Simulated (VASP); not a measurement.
# Si: single point with LDA

The system is Si.

```
CELL_PARAMETERS angstrom
-2.30970 2.30970 1.26044
2.30970 -2.30970 1.26044
2.30970 2.30970 -1.26044
ATOMIC_POSITIONS crystal
Si 0.00000 0.00000 0.00000
Si 0.75000 0.25000 0.50000
```

| Quantity | Value |
| --- | --- |
| Program | VASP 6.6.1 |
| Task | single point |
| Functional | LDA |
| Potentials or basis | VASP PAW LDA potentials, release 64 (Si) |
| Cutoff | 500 eV |
| k mesh | 20 × 20 × 20 |
| Occupations | gaussian, width 0.05 eV |
| Spin | no spin polarisation |

The pressure is 14.1 GPa and the band gap on the k mesh is zero (bands 4 and 5 overlap by 7.17 eV).

Levels at points of the mesh, in eV from the Fermi level:
| k point | band 2 | band 3 | band 4 | band 5 | band 6 | band 7 |
| --- | --- | --- | --- | --- | --- | --- |
| (0.00, 0.00, 0.00) | -2.80 | -2.80 | -1.81 | 1.03 | 7.97 | 9.77 |
| (0.50, 0.00, 0.00) | -7.38 | -2.34 | -1.84 | -1.26 | 0.75 | 5.00 |
| (0.50, 0.50, 0.00) | -11.48 | 0.20 | 0.20 | 2.63 | 2.63 | 9.49 |
| (0.50, 0.50, 0.50) | -8.76 | -7.58 | -7.58 | 6.47 | 6.47 | 14.36 |

It took 2 min on 1 thread of Intel(R) Xeon(R) Processor (Emerald Rapids), on a shared host, peak memory 0.25 GiB.

Caveat: the cell stands under pressure.
